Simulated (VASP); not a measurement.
# RuWO4 in VASP: a series of runs, part 2 of 2

VASP 6.6.1. Earlier steps stand in the parts before.

### Step 3. Relaxation of cell and atoms, PBE

This run uses another cell than the first one, of 11.20 Å³/atom.

File INCAR:

```
PREC = Accurate
ENCUT = 600
EDIFF = 1E-6
ISMEAR = 0
SIGMA = 0.1
LREAL = Auto
LASPH = T
NELM = 80
ALGO = Normal
ISIF = 3
LWAVE = F
LCHARG = F
GGA = PE
IBRION = 2
NSW = 70
EDIFFG = -0.04
ISYM = 0
```

File KPOINTS:

```
Automatic mesh
0
Gamma
  3 3 2
  0 0 0.5
```

File POSCAR:

```
RuWO4
1.0
    0.0000000000     -4.6927892400      3.0503130100
   -4.6927892400      0.0000000000      3.0503130100
   -4.6927892400     -4.6927892400     -3.0503130100
O Ru W
12 3 3
Direct
    0.2369005163      0.2264478117      0.4617512558
    0.5576082871      0.5621272019      0.1291430315
    0.9028041243      0.8925616345      0.7961603934
    0.1023341762      0.0901911940      0.2059389763
    0.4352436881      0.4357002569      0.8681743334
    0.7708415121      0.7690142267      0.5309165600
    0.6391100910      0.0256054593      0.1683518559
    0.9691002912      0.3661194187      0.8316386868
    0.3023236141      0.6929019191      0.4973186513
    0.0301982357      0.6359719069      0.1652914388
    0.3595724454      0.9765428306      0.8328884430
    0.7005188072      0.3012325980      0.5006162178
    0.3362078594      0.3333550185      0.6681847070
    0.3317070462      0.3347105690      0.1619812273
    0.6639792041      0.6635098297      0.8349376181
    0.6690741482      0.6600431991      0.3360003990
    0.9981222146      0.0032839434      0.9989031302
    0.9999402866      0.0018439017      0.4990911225
```

Potentials or basis: VASP PAW PBE potentials, release 64 (O, Ru_pv, W_sv).

On the command line:

```sh
$ cat potpaw_PBE.64/O/POTCAR potpaw_PBE.64/Ru_pv/POTCAR potpaw_PBE.64/W_sv/POTCAR > POTCAR
$ mpirun -np 1 vasp_std > vasp.out
```

OUTCAR:

```text
PREC = Accurate
   ENCUT = 600
   EDIFF = 1E-6
   ISMEAR = 0
   LREAL = Auto
   LASPH = T
   NELM = 80
   ISIF = 3
   GGA = PE
   IBRION = 2
   NSW = 70
   EDIFFG = -0.04
   ISYM = 0

 ion  position               nearest neighbor table
   1  0.237  0.226  0.462-  18 1.99  14 2.02  13 2.05
   2  0.558  0.562  0.129-  14 1.96  15 1.98  16 2.07
   3  0.903  0.893  0.796-  18 2.00  15 2.02  17 2.03
   4  0.102  0.090  0.206-  18 1.98  17 2.01  14 2.03
   5  0.435  0.436  0.868-  15 1.98  14 1.98  13 2.00
   6  0.771  0.769  0.531-  16 1.99  18 2.00  15 2.05
   7  0.639  0.026  0.168-  17 2.00  16 2.02  14 2.05
   8  0.969  0.366  0.832-  15 2.00  17 2.01  13 2.02
   9  0.302  0.693  0.497-  13 2.00  16 2.01  18 2.03
  10  0.030  0.636  0.165-  14 2.00  16 2.01  17 2.02
  11  0.360  0.977  0.833-  13 1.97  17 2.00  15 2.05
  12  0.701  0.301  0.501-  16 1.98  18 1.99  13 2.01
  13  0.336  0.333  0.668-  11 1.97   5 2.00   9 2.00  12 2.01   8 2.02   1 2.05  16 3.03  17 3.05
[... 7 lines left out ...]
  17  0.998  0.003  0.999-   7 2.00  11 2.00   8 2.01   4 2.01  10 2.02   3 2.03  13 3.05  16 3.08

  18  1.000  0.002  0.499-   4 1.98  12 1.99   1 1.99   6 2.00   3 2.00   9 2.03  14 3.06  15 3.08

IMPORTANT INFORMATION: All symmetrisations will be switched off!
NOSYMM: (Re-)initialisation of all symmetry stuff for point group C_1.

----------------------------------------------------------------------------------------

                                     Primitive cell

  volume of cell :     201.5245

  direct lattice vectors                    reciprocal lattice vectors
     0.000000000 -4.692789240  3.050313010     0.071030962 -0.142061924  0.109278403
    -4.692789240  0.000000000  3.050313010    -0.142061924  0.071030962  0.109278403
    -4.692789240 -4.692789240 -3.050313010    -0.071030962 -0.071030962 -0.109278403

  length of vectors
     5.597024237  5.597024237  7.304036635     0.192792004  0.192792004  0.148433704

  position of ions in fractional coordinates (direct lattice)
     0.236900516  0.226447812  0.461751256
     0.557608287  0.562127202  0.129143031
     0.902804124  0.892561634  0.796160393
     0.102334176  0.090191194  0.205938976
     0.435243688  0.435700257  0.868174333
     0.770841512  0.769014227  0.530916560
[... 10 lines left out ...]
     0.998122215  0.003283943  0.998903130
     0.999940287  0.001843902  0.499091122

  ion indices of the primitive-cell ions
   primitive index   ion index
                 1           1
                 2           2
                 3           3
                 4           4
                 5           5
                 6           6
[... 10 lines left out ...]
                17          17
                18          18

----------------------------------------------------------------------------------------

 KPOINTS: Automatic mesh

Automatic generation of k-mesh.
 Grid dimensions read from file:
 generate k-points for:    3    3    2

 Generating k-lattice:

  Cartesian coordinates                     Fractional coordinates (reciprocal lattice)
     0.023676987 -0.047353975  0.036426134     0.333333333  0.000000000 -0.000000000
    -0.047353975  0.023676987  0.036426134     0.000000000  0.333333333 -0.000000000
    -0.035515481 -0.035515481 -0.054639201    -0.000000000 -0.000000000  0.500000000

[... 32 lines left out ...]
   ISTART =      0    job   : 0-new  1-cont  2-samecut
   ICHARG =      2    charge: 1-file 2-atom 10-const
   ISPIN  =      1    spin polarized calculation?
   LNONCOLLINEAR =      F non collinear calculations
   LSORBIT =      F    spin-orbit coupling
   LASPH  =      T    aspherical Exc in radial PAW
   ENCUT  =  600.0 eV  44.10 Ry    6.64 a.u.  11.18 11.18 14.59*2*pi/ulx,y,z
   NELM   =     80;   NELMIN=  2; NELMDL= -5     # of ELM steps
   EDIFF  = 0.1E-05   stopping-criterion for ELM
   LREAL  =      T    real-space projection
   EDIFFG = -.4E-01   stopping-criterion for IOM
   NSW    =     70    number of steps for IOM
   IBRION =      2    ionic relax: 0-MD 1-quasi-New 2-CG
   NFREE  =      1    steps in history (QN), initial steepest desc. (CG)
   ISIF   =      3    stress and relaxation
   ISYM   =      0    0-nonsym 1-usesym 2-fastsym
   POTIM  = 0.5000    time-step for ionic-motion
   TEBEG  =    0.0;   TEEND  =   0.0 temperature during run
   PSTRESS=    0.0 pullay stress
   NELECT =     156.0000    total number of electrons
   NUPDOWN=      -1.0000    fix difference up-down
   EMIN   =  10.00;   EMAX   =-10.00  energy-range for DOS
   EFERMI =   0.00;   METHOD = LEGACY
   ISMEAR =     0;   SIGMA  =   0.10  broadening in eV -4-tet -1-fermi 0-gaus
   EFERMI_NEDOS =   21; number of points for ismear=-14 and -15
   IALGO  =     38    algorithm
   IMIX   =      4    mixing-type and parameters
     AMIX     =   0.40;   BMIX     =  1.00
     AMIX_MAG =   1.60;   BMIX_MAG =  1.00
  volume/ion in A,a.u.               =      11.20        75.55
  Fermi-wavevector in a.u.,A,eV,Ry     =   1.503167  2.840573 30.742497  2.259510
  Thomas-Fermi vector in A             =   2.614312
   LORBIT       =      0    0 simple, 1 ext, 2 COOP (PROOUT), +10 PAW based schemes
   GGA     = PE    functional components
   LHFCALC =     F    Hartree Fock is set to
   AEXX    =    0.0000 exact exchange contribution
   IVDW    =     0    specifies the selected vdW correction
   LEPSILON=     F    determine dielectric tensor
   LRPA    =     F    only Hartree local field effects (RPA)
 conjugate gradient relaxation of ions
 non-spin polarized calculation
 Gauss-broadening in eV      SIGMA  =   0.10
  energy-cutoff  :      600.00
  volume of cell :      201.52
 maximum number of plane-waves:      6747
 NGX is ok and might be reduce to    48

--------------------------------------- Ionic step        1  -------------------------------------------

 number of electron     156.0000004 magnetization

 Free energy of the ion-electron system (eV)
  ---------------------------------------------------
  ext. energy  EPLUGINS =         0.00000000
  ---------------------------------------------------
  free energy    TOTEN  =      -152.25618476 eV

  energy without entropy =     -152.20830872  energy(sigma->0) =     -152.23224674

------------------------ aborting loop because EDIFF is reached ----------------------------------------

  FORCE on cell =-STRESS in cart. coord.  units (eV):
  Direction    XX          YY          ZZ          XY          YZ          ZX
  --------------------------------------------------------------------------------------
  -------------------------------------------------------------------------------------
  Total        1.1201965      0.9617096     -4.4121936     -3.2742430      0.2964458     -0.9600685
  in kB        8.9058838      7.6458677    -35.0782066    -26.0311724      2.3568295     -7.6328200
  external PRESSURE =      -6.1754850 kB  Pullay stress =       0.0000000 kB
[... 137 lines left out ...]
  FREE ENERGIE OF THE ION-ELECTRON SYSTEM (eV)
  ---------------------------------------------------
  free  energy   TOTEN  =      -153.2196085730 eV

  energy  without entropy=     -153.1872943083  energy(sigma->0) =     -153.20345144

[... ionic steps 4 to 31 ...]

--------------------------------------- Ionic step       32  -------------------------------------------

 number of electron     156.0000004 magnetization

------------------------ aborting loop because EDIFF is reached ----------------------------------------
[... 99 lines left out ...]
--------------------------------------- Ionic step       34  -------------------------------------------

 number of electron     156.0000004 magnetization

 Free energy of the ion-electron system (eV)
  ---------------------------------------------------
  ext. energy  EPLUGINS =         0.00000000
  ---------------------------------------------------
  free energy    TOTEN  =      -153.95292151 eV

  energy without entropy =     -153.91047570  energy(sigma->0) =     -153.93169860

 E-fermi :   7.2040     XC(G=0): -11.7244

 val. band max:        7.1993816636   @ k =  -0.3333   0.3333  -0.2500
 cond. band min:       7.2309500721   @ k =  -0.3333  -0.3333   0.2500
 fundamental gap:      0.0315684085
 Fermi energy:         7.2039557194

 k-point     1 :      -0.0000   -0.0000    0.2500
  band No.  band energies     occupation
      1     -69.1766      2.00000
      2     -69.1668      2.00000
      3     -69.0595      2.00000
      4     -36.5918      2.00000
      5     -36.5824      2.00000
      6     -36.5384      2.00000
[... 826 lines left out ...]
     89       9.3092      0.00000
     90       9.6553      0.00000
 [bands above 90 left out]

------------------------ aborting loop because EDIFF is reached ----------------------------------------

  FORCE on cell =-STRESS in cart. coord.  units (eV):
  Direction    XX          YY          ZZ          XY          YZ          ZX
  --------------------------------------------------------------------------------------
  -------------------------------------------------------------------------------------
  Total        0.1181646      0.1251905      0.0374981     -0.0090178     -0.0049335      0.0321264
  in kB        0.9406448      0.9965739      0.2985023     -0.0717855     -0.0392732      0.2557408
  external PRESSURE =       0.7452403 kB  Pullay stress =       0.0000000 kB
[... 33 lines left out ...]
  FREE ENERGIE OF THE ION-ELECTRON SYSTEM (eV)
  ---------------------------------------------------
  free  energy   TOTEN  =      -153.9529215085 eV

  energy  without entropy=     -153.9104756954  energy(sigma->0) =     -153.93169860

 reached required accuracy - stopping structural energy minimisation
```

Run time: 68 min. Hardware: 1 thread of Intel Xeon 6975P-C (Granite Rapids), shared host; peak memory 0.49 GiB.

What came out:

| Item | Value |
| --- | --- |
| Free energy | -153.9529 eV |
| Relaxed volume | 11.18 Å³/atom |
| Relaxed cell | a = 5.618 Å, b = 5.618 Å, c = 7.370 Å, α = 69.30°, β = 69.30°, γ = 75.18° |
| Space group after relaxing (to 0.1 Å) | Cm (No. 8) |
| Energy gained by relaxing | 94.3 meV/atom |
| Ionic steps | 34 |
| Pressure after relaxing | 0.1 GPa |
| Largest force after relaxing | 0.028 eV/Å |
| Band gap on the k mesh | zero (bands 78 and 79 overlap by 0.29 eV) |

Forces on the atoms (eV/Å):
```
O   -0.008 -0.008  0.011
O   -0.002 -0.002 -0.014
O   -0.011 -0.013 -0.012
O   -0.007 -0.007  0.009
O    0.005  0.007 -0.004
O    0.006  0.007  0.009
O   -0.005 -0.006  0.001
O   -0.002 -0.007  0.005
O    0.001  0.009  0.000
O   -0.001 -0.010  0.009
O    0.010 -0.020  0.017
O    0.009 -0.002 -0.002
Ru   0.007  0.020  0.013
Ru   0.007  0.001 -0.011
Ru  -0.002  0.004 -0.009
W    0.000  0.013  0.003
W   -0.010  0.017 -0.006
W    0.003 -0.004 -0.019
```

The path:
```csv
step,energy change (eV),largest force (eV/Å),pressure (GPa),volume (Å³)
1,0.0000,2.0686,-0.62,201.52
2,-0.9614,1.4889,2.50,200.24
3,-0.9634,1.3756,2.24,200.29
4,-1.3604,0.7096,-2.84,204.22
5,-1.3618,0.8130,-3.08,204.44
6,-1.5254,0.6899,2.35,200.08
7,-1.5343,0.5923,1.31,200.86
8,-1.6126,0.5756,-1.37,201.85
9,-1.6148,0.4479,-1.02,201.71
10,-1.6476,0.2171,0.74,200.07
11,-1.6477,0.2034,0.65,200.16
12,-1.6581,0.1355,-0.47,200.91
13,-1.6581,0.1349,-0.48,200.91
14,-1.6636,0.1183,0.37,200.41
15,-1.6636,0.1094,0.34,200.43
16,-1.6679,0.1295,-0.06,200.77
17,-1.6682,0.1511,-0.22,200.90
18,-1.6720,0.1414,0.06,200.83
19,-1.6726,0.1700,0.24,200.78
20,-1.6765,0.1220,-0.04,201.10
21,-1.6781,0.1448,-0.31,201.43
22,-1.6817,0.1216,-0.15,201.38
23,-1.6844,0.1767,0.15,201.31
24,-1.6882,0.1091,-0.05,201.44
25,-1.6896,0.1369,-0.24,201.57
26,-1.6925,0.0874,0.08,201.31
27,-1.6932,0.0896,0.35,201.11
28,-1.6948,0.0937,-0.22,201.46
29,-1.6948,0.0856,-0.17,201.43
30,-1.6958,0.0530,0.03,201.30
31,-1.6959,0.0742,0.10,201.25
32,-1.6965,0.0427,-0.05,201.36
33,-1.6965,0.0516,-0.09,201.38
34,-1.6967,0.0278,0.07,201.27
```

Final structure:
```
O Ru W
1.0
     0.02665   -4.82008    2.88632
    -4.81977    0.02691    2.88596
    -4.79346   -4.79443   -2.89051
O Ru W
12 3 3
Cartesian
  -3.4495 -3.4591 -0.0735
  -3.3983 -3.4078 2.8059
  -8.1266 -8.1361 2.9959
  -1.3104 -1.3199 -0.0686
  -6.2536 -6.2643 -0.0776
  -6.1896 -6.1996 2.9810
  -0.8420 -3.8441 1.4348
  -5.7867 -8.5850 1.3584
  -5.8470 -3.8114 1.5118
  -3.8345 -0.8509 1.4342
  -8.5749 -5.7963 1.3578
  -3.8018 -5.8567 1.5119
  -4.8512 -4.8618 -0.0508
  -2.3778 -2.3871 1.3251
  -7.1679 -7.1784 1.4232
  -4.7538 -4.7634 2.8465
  -4.7231 -4.7336 -2.7509
  -2.3943 -2.4036 -1.2770
```

Caveat: the k points lie up to 0.48 Å⁻¹ apart in the final cell; spin-orbit coupling is left out, which moves the levels of the heavy elements.

The gap in the log of VASP goes by the Fermi energy; the results here count the filled bands.